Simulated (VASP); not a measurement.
# Ti (Pm-3m) in VASP: a series of runs

The runs below take Ti through electric field gradients, with PBE.

Program: VASP 6.6.1. These are calculated values, not measurements. Logs are shortened: lines on timing, memory, paths and dates and some standing lists are left out, and cuts for length are marked.

**1. The cell of the first run**

The structure is cubic, space group Pm-3m (No. 221). Conventional cell: a = 2.640 Å, b = 2.640 Å, c = 2.640 Å, α = 90.00°, β = 90.00°, γ = 90.00°. Within 3.5 Å of Ti (site symmetry m-3m) lie 6 Ti at 2.64 Å.

This isn't the form of Ti at room conditions, which is hcp.

**2. Electric field gradients, PBE**

Input file INCAR:

```
ALGO     = Normal         # electronic algorithm
EDIFF    = 1E-8           # SCF threshold, eV
ENCUT    = 520            # plane-wave cutoff, eV
GGA      = PE             # functional
ISIF     = 2              # what is computed and relaxed
ISMEAR   = -1             # smearing method
LASPH    = True           # aspherical terms in the spheres
LCHARG   = False          # write CHGCAR
LEFG     = True         
LREAL    = False          # projectors in reciprocal space
LWAVE    = False          # write WAVECAR
NBANDS   = 12             # bands
NELM     = 80             # most SCF steps
PREC     = Accurate       # precision mode
SIGMA    = 0.05           # smearing width, eV
```

Input file KPOINTS:

```
k-points
0
Gamma
  15 15 15
```

Input file POSCAR:

```
Ti
1.0
    2.6404604533      0.0000000000      0.0000000000
    0.0000000000      2.6404604533      0.0000000000
    0.0000000000      0.0000000000      2.6404604533
Ti
1
Direct
    0.0000000000      0.0000000000      0.0000000000
```

Potentials or basis: VASP PAW PBE potentials, release 64 (Ti_sv).

On the command line:

```bash
$ cat potpaw_PBE.64/Ti_sv/POTCAR > POTCAR
$ mpirun -np 1 vasp_std > vasp.out
```

OUTCAR:

```text
EDIFF = 1E-8
   ENCUT = 520
   GGA = PE
   ISIF = 2
   ISMEAR = -1
   LASPH = True
   LREAL = False
   NELM = 80
   PREC = Accurate

 ion  position               nearest neighbor table
   1  0.000  0.000  0.000-

  LATTYP: Found a simple cubic cell.
 ALAT       =     2.6404604533

  Lattice vectors:

 A1 = (   2.6404604533,   0.0000000000,   0.0000000000)
 A2 = (   0.0000000000,   2.6404604533,   0.0000000000)
 A3 = (   0.0000000000,   0.0000000000,   2.6404604533)

Analysis of symmetry for initial positions (statically):
=====================================================================
 Subroutine PRICEL returns:
 Original cell was already a primitive cell.

 Routine SETGRP: Setting up the symmetry group for a
 simple cubic supercell.

 Subroutine GETGRP returns: Found 48 space group operations
 (whereof 48 operations were pure point group operations)
 out of a pool of 48 trial point group operations.

The static configuration has the point symmetry O_h .

Analysis of symmetry for dynamics (positions and initial velocities):
=====================================================================
 Subroutine PRICEL returns:
 Original cell was already a primitive cell.

 Routine SETGRP: Setting up the symmetry group for a
 simple cubic supercell.

 Subroutine GETGRP returns: Found 48 space group operations
 (whereof 48 operations were pure point group operations)
 out of a pool of 48 trial point group operations.

The dynamic configuration has the point symmetry O_h .

 Subroutine INISYM returns: Found 48 space group operations
 (whereof 48 operations are pure point group operations),
 and found     1 'primitive' translations

----------------------------------------------------------------------------------------

                                     Primitive cell

  volume of cell :      18.4094

  direct lattice vectors                    reciprocal lattice vectors
     2.640460453  0.000000000  0.000000000     0.378721824  0.000000000  0.000000000
     0.000000000  2.640460453  0.000000000     0.000000000  0.378721824  0.000000000
     0.000000000  0.000000000  2.640460453     0.000000000  0.000000000  0.378721824

  length of vectors
     2.640460453  2.640460453  2.640460453     0.378721824  0.378721824  0.378721824

  position of ions in fractional coordinates (direct lattice)
     0.000000000  0.000000000  0.000000000

  ion indices of the primitive-cell ions
   primitive index   ion index
                 1           1

----------------------------------------------------------------------------------------

 KPOINTS: k-points

Automatic generation of k-mesh.
 Grid dimensions read from file:
 generate k-points for:   15   15   15

 Generating k-lattice:

  Cartesian coordinates                     Fractional coordinates (reciprocal lattice)
     0.025248122  0.000000000  0.000000000     0.066666667  0.000000000  0.000000000
     0.000000000  0.025248122  0.000000000     0.000000000  0.066666667  0.000000000
     0.000000000  0.000000000  0.025248122     0.000000000  0.000000000  0.066666667

  Length of vectors
     0.025248122  0.025248122  0.025248122

  Shift w.r.t. Gamma in fractional coordinates (k-lattice)
     0.000000000  0.000000000  0.000000000

 Subroutine IBZKPT returns following result:
 ===========================================

 Found    120 irreducible k-points:

 Following reciprocal coordinates:
            Coordinates               Weight
  0.000000  0.000000  0.000000      1.000000
  0.066667  0.000000  0.000000      6.000000
  0.133333  0.000000  0.000000      6.000000
  0.200000  0.000000  0.000000      6.000000
  0.266667  0.000000  0.000000      6.000000
  0.333333  0.000000  0.000000      6.000000
[... 16 lines left out ...]
  0.266667  0.200000  0.000000     24.000000
  0.333333  0.200000  0.000000     24.000000
 [... further k-points ...]
   k-points           NKPTS =    120   k-points in BZ     NKDIM =    120   number of bands    NBANDS=     12
   number of dos      NEDOS =    301   number of ions     NIONS =      1
   total plane-waves  NPLWV =   8000
   dimension x,y,z NGX =    20 NGY =   20 NGZ =   20
   dimension x,y,z NGXF=    40 NGYF=   40 NGZF=   40
   ions per type =               1
   NGX,Y,Z   is equivalent  to a cutoff of  12.59, 12.59, 12.59 a.u.
   NGXF,Y,Z  is equivalent  to a cutoff of  25.18, 25.18, 25.18 a.u.
 SYSTEM =  unknown system
   PREC   = accura    normal or accurate (medium, high low for compatibility)
   ISTART =      0    job   : 0-new  1-cont  2-samecut
   ICHARG =      2    charge: 1-file 2-atom 10-const
   ISPIN  =      1    spin polarized calculation?
   LNONCOLLINEAR =      F non collinear calculations
   LSORBIT =      F    spin-orbit coupling
   LASPH  =      T    aspherical Exc in radial PAW
   ENCUT  =  520.0 eV  38.22 Ry    6.18 a.u.   4.91  4.91  4.91*2*pi/ulx,y,z
   NELM   =     80;   NELMIN=  2; NELMDL= -5     # of ELM steps
   EDIFF  = 0.1E-07   stopping-criterion for ELM
   LREAL  =      F    real-space projection
   EDIFFG = 0.1E-06   stopping-criterion for IOM
   NSW    =      0    number of steps for IOM
   IBRION =     -1    ionic relax: 0-MD 1-quasi-New 2-CG
   NFREE  =      0    steps in history (QN), initial steepest desc. (CG)
   ISIF   =      2    stress and relaxation
   ISYM   =      2    0-nonsym 1-usesym 2-fastsym
   POTIM  = 0.5000    time-step for ionic-motion
   TEBEG  =    0.0;   TEEND  =   0.0 temperature during run
   PSTRESS=    0.0 pullay stress
   NELECT =      12.0000    total number of electrons
   NUPDOWN=      -1.0000    fix difference up-down
   EMIN   =  10.00;   EMAX   =-10.00  energy-range for DOS
   EFERMI =   0.00;   METHOD = LEGACY
   ISMEAR =    -1;   SIGMA  =   0.05  broadening in eV -4-tet -1-fermi 0-gaus
   EFERMI_NEDOS =   21; number of points for ismear=-14 and -15
   IALGO  =     38    algorithm
   IMIX   =      4    mixing-type and parameters
     AMIX     =   0.40;   BMIX     =  1.00
     AMIX_MAG =   1.60;   BMIX_MAG =  1.00
  volume/ion in A,a.u.               =      18.41       124.23
  Fermi-wavevector in a.u.,A,eV,Ry     =   1.419457  2.682385 27.413810  2.014858
  Thomas-Fermi vector in A             =   2.540476
   LORBIT       =      0    0 simple, 1 ext, 2 COOP (PROOUT), +10 PAW based schemes
   GGA     = PE    functional components
   LHFCALC =     F    Hartree Fock is set to
   AEXX    =    0.0000 exact exchange contribution
   IVDW    =     0    specifies the selected vdW correction
   LEPSILON=     F    determine dielectric tensor
   LRPA    =     F    only Hartree local field effects (RPA)
 non-spin polarized calculation
  energy-cutoff  :      520.00
  volume of cell :       18.41
 maximum number of plane-waves:       509
 NGX is ok and might be reduce to    20
   NGX =  9   NGY =  9   NGZ =  9

 number of electron      11.9999993 magnetization

 Free energy of the ion-electron system (eV)
  ---------------------------------------------------
  ext. energy  EPLUGINS =         0.00000000
  ---------------------------------------------------
  free energy    TOTEN  =        -7.00787459 eV

  energy without entropy =       -6.98694050  energy(sigma->0) =       -6.99740755

 E-fermi :   7.5160     XC(G=0): -11.1195

 val. band max:        7.5139562507   @ k =   0.3333   0.0000   0.0000
 cond. band min:       7.5183380380   @ k =   0.3333   0.0667   0.0000
 fundamental gap:      0.0043817873
 Fermi energy:         7.5159505604

 k-point     1 :       0.0000    0.0000    0.0000
  band No.  band energies     occupation
      1     -49.0356      2.00000
      2     -24.8243      2.00000
      3     -24.8243      2.00000
      4     -24.8243      2.00000
      5       1.8245      2.00000
      6       6.2529      2.00000
      7       6.2529      2.00000
      8      11.4367      0.00000
      9      11.4367      0.00000
     10      11.4367      0.00000
     11      23.2093      0.00000
     12      23.2093      0.00000

 k-point     2 :       0.0667    0.0000    0.0000
  band No.  band energies     occupation
      1     -49.0303      2.00000
      2     -24.8631      2.00000
      3     -24.8210      2.00000
      4     -24.8210      2.00000
      5       1.9398      2.00000
      6       6.2811      2.00000
      7       6.3353      2.00000
      8      11.3396      0.00000
      9      11.3396      0.00000
     10      11.4438      0.00000
     11      22.2958      0.00000
     12      23.3949      0.00000
[... 316 lines left out ...]
 k-point    24 :       0.3333    0.2000    0.0000
  band No.  band energies     occupation
      1     -48.9019      2.00000
      2     -25.4361      2.00000
      3     -25.0579      2.00000
      4     -24.7418      2.00000
      5       4.8881      2.00000
      6       7.0130      1.99991
      7       7.9879      0.00016
      8       9.8185      0.00000
      9      10.1083      0.00000
     10      10.9357      0.00000
     11      16.5318      0.00000
     12      21.3954      0.00000

 [... further k-points ...]

------------------------ aborting loop because EDIFF is reached ----------------------------------------

  FORCE on cell =-STRESS in cart. coord.  units (eV):
  Direction    XX          YY          ZZ          XY          YZ          ZX
  --------------------------------------------------------------------------------------
  -------------------------------------------------------------------------------------
  Total       -0.0116083     -0.0116083     -0.0116083     -0.0000000      0.0000000     -0.0000000
  in kB       -1.0102782     -1.0102782     -1.0102782     -0.0000000      0.0000000     -0.0000000
  external PRESSURE =      -1.0102782 kB  Pullay stress =       0.0000000 kB

 VOLUME and BASIS-vectors are now :
 -----------------------------------------------------------------------------
  energy-cutoff  :      520.00
  volume of cell :       18.41
      direct lattice vectors                 reciprocal lattice vectors
     2.640460453  0.000000000  0.000000000     0.378721824  0.000000000  0.000000000
     0.000000000  2.640460453  0.000000000     0.000000000  0.378721824  0.000000000
     0.000000000  0.000000000  2.640460453     0.000000000  0.000000000  0.378721824

 POSITION                                       TOTAL-FORCE (eV/Angst)
 -----------------------------------------------------------------------------------
      0.00000      0.00000      0.00000         0.000000      0.000000      0.000000
 -----------------------------------------------------------------------------------
    total drift:                               -0.000000      0.000000      0.000000

  FREE ENERGIE OF THE ION-ELECTRON SYSTEM (eV)
  ---------------------------------------------------
  free  energy   TOTEN  =        -7.0078745924 eV

  energy  without entropy=       -6.9869405033  energy(sigma->0) =       -6.99740755

 Electric field gradients (V/A^2)
---------------------------------------------------------------------
 ion       V_xx      V_yy      V_zz      V_xy      V_xz      V_yz
---------------------------------------------------------------------
   1      -0.000    -0.000     0.000    -0.000     0.000    -0.000
---------------------------------------------------------------------

 Electric field gradients after diagonalization (V/A^2)
 (convention: |V_zz| > |V_xx| > |V_yy|)
----------------------------------------------------------------------
 ion       V_xx      V_yy      V_zz     asymmetry (V_yy - V_xx)/ V_zz
----------------------------------------------------------------------
   1       0.000    -0.000    -0.000       0.913
----------------------------------------------------------------------

           NMR quadrupolar parameters

 Cq : quadrupolar parameter    Cq=e*Q*V_zz/h
 eta: asymmetry parameters     (V_yy - V_xx)/ V_zz
 Q  : nuclear electric quadrupole moment in mb (millibarn)
----------------------------------------------------------------------
 ion       Cq(MHz)       eta       Q (mb)
----------------------------------------------------------------------
   1      -0.000       0.913       1.000
----------------------------------------------------------------------
```

Run time: 38 s. Hardware: 1 thread of Intel Xeon 8259CL, shared host; peak memory 0.14 GiB.

Results:

```yaml
Free_energy: -7.0079 eV
Pressure: -0.1 GPa
Band_gap_on_the_k_mesh: zero (bands 6 and 7 overlap by 1.92 eV)
Largest_electric_field_gradient_by_atom: zero within the noise of the run
```

(Continued in part 2 of 2.)
